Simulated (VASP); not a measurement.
GaN, 6 atoms in the cell. The cell holds a slab with vacuum, 6 atoms: a = 3.195 Å, b = 3.195 Å, c = 19.648 Å, α = 90.00°, β = 90.00°, γ = 90.00°. 

```yaml
Program: VASP 6.6.1
Task: single point
Functional: PBE
Dispersion: D3(BJ)
Potentials_or_basis: VASP PAW PBE potentials, release 64 (N, Ga_d)
Cutoff: 520 eV
k_mesh: 8 × 8 × 1
Occupations: gaussian, width 0.05 eV
Spin: no spin polarisation
Dipole_correction: yes
Further_INCAR_settings: ALGO = Normal; EDIFF = 1e-06; NBANDS = 36; NELMDL = -8
```

Potentials or basis: VASP PAW PBE potentials, release 64 (N, Ga_d).

Launch:

```console
$ cat potpaw_PBE.64/N/POTCAR potpaw_PBE.64/Ga_d/POTCAR > POTCAR
$ mpirun -np 1 vasp_std > vasp.out
```

Hardware: 1 thread of Intel Xeon 8481C (shared host).

**Question.** Estimate the wall time of this run.

**Answer.** Wall time 4.8 min on 1 thread of Intel Xeon 8481C (shared host), peak memory 0.37 GiB. Counts: scf iterations 33, k points 25.
